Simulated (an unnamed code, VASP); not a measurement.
## MoS2: VASP beside the unnamed code

Contents of INCAR:

```
ALGO = Normal ; EDIFF = 1E-7
ENCUT = 520 ; GGA = PS
ISIF = 2 ; ISMEAR = 1
LASPH = T ; LCHARG = F
LREAL = F ; LWAVE = F
NBANDS = 35 ; NELM = 100
PREC = Accurate ; SIGMA = 0.171
```

Contents of KPOINTS:

```
k-points
0
Gamma
  12 12 2
```

Contents of POSCAR:

```
MoS2
1.0
    3.1102000000      0.0000000000      0.0000000000
   -1.5551000000      2.6935122108      0.0000000000
    0.0000000000      0.0000000000     13.0731000000
Mo S
2 4
Direct
    0.3333333333      0.6666666667      0.2500000000
    0.6666666667      0.3333333333      0.7500000000
    0.3333333333      0.6666666667      0.6259932117
    0.6666666667      0.3333333333      0.1259932117
    0.3333333333      0.6666666667      0.8740067883
    0.6666666667      0.3333333333      0.3740067883
```

Input for the unnamed code:

```yaml
crystal:
  lattice:
    - [3.1102, 0.0, 0.0]
    - [-1.5551, 2.6935122108, 0.0]
    - [0.0, 0.0, 13.0731]
  atoms:
    - { symbol: Mo, position: [0.3333333333, 0.6666666667, 0.25] }
    - { symbol: Mo, position: [0.6666666667, 0.3333333333, 0.75] }
    - { symbol: S, position: [0.3333333333, 0.6666666667, 0.6259932117] }
    - { symbol: S, position: [0.6666666667, 0.3333333333, 0.1259932117] }
    - { symbol: S, position: [0.3333333333, 0.6666666667, 0.8740067883] }
    - { symbol: S, position: [0.6666666667, 0.3333333333, 0.3740067883] }
basis:
  ecutwfc: 420
kpoints:
  mp_grid: { grid: [12, 12, 2] }
hamiltonian:
  xc: pbesol
scf:
  occupations: { method: cold, width: 0.2 }
output:
  forces: true
  stress: true
  eigenvalues: true
```

Alike in both runs: task single point; functional PBEsol; k mesh 12 × 12 × 2; no spin polarisation.

```csv
,VASP,unnamed code
version,VASP 6.6.1,unnamed code
potentials or method,"VASP PAW PBE potentials, release 64 (Mo_sv, S)","scalar-relativistic, plane waves, PAW"
plane-wave cutoff (eV),520,420
occupations,"methfessel-paxton of order 1, width 0.171 eV","cold, width 0.2 eV"
valence electrons in the cell,52,52
```

The unnamed code gave:

```
gap on the k mesh at the Fermi level (eV)                     : 1.18
least direct gap on the mesh (eV)                             : 1.95
pressure (GPa)                                                : -3.2
traceless stress, the component that is largest in VASP (GPa) : -5.87
rms of the force components (eV/Å)                            : 0.433
```

Question: Which values does VASP return?

Answer: gap on the k mesh at the Fermi level (eV): 1.19; least direct gap on the mesh (eV): 1.95; pressure (GPa): -3.2; traceless stress, the component that is largest in VASP (GPa): -5.94; rms of the force components (eV/Å): 0.433.

VASP's potentials were made for PBE, not for PBEsol. Atom by atom the forces differ by 0.001 eV/Å (rms over components).

How long it took:

- unnamed code: 3 s of wall time on 2 threads of an AMD EPYC 7R43 (Zen 3), started by `dft run input.yaml --threads 2 --pin off --max-ram 4096MiB --backend cpu --events-out ev --progress --plain --runs-dir out`.

Each time is that of a single run on a host shared with other jobs, which can slow it. A run may also have computed things that aren't shown. The unnamed code was a development build. These times show the scale of the cost.
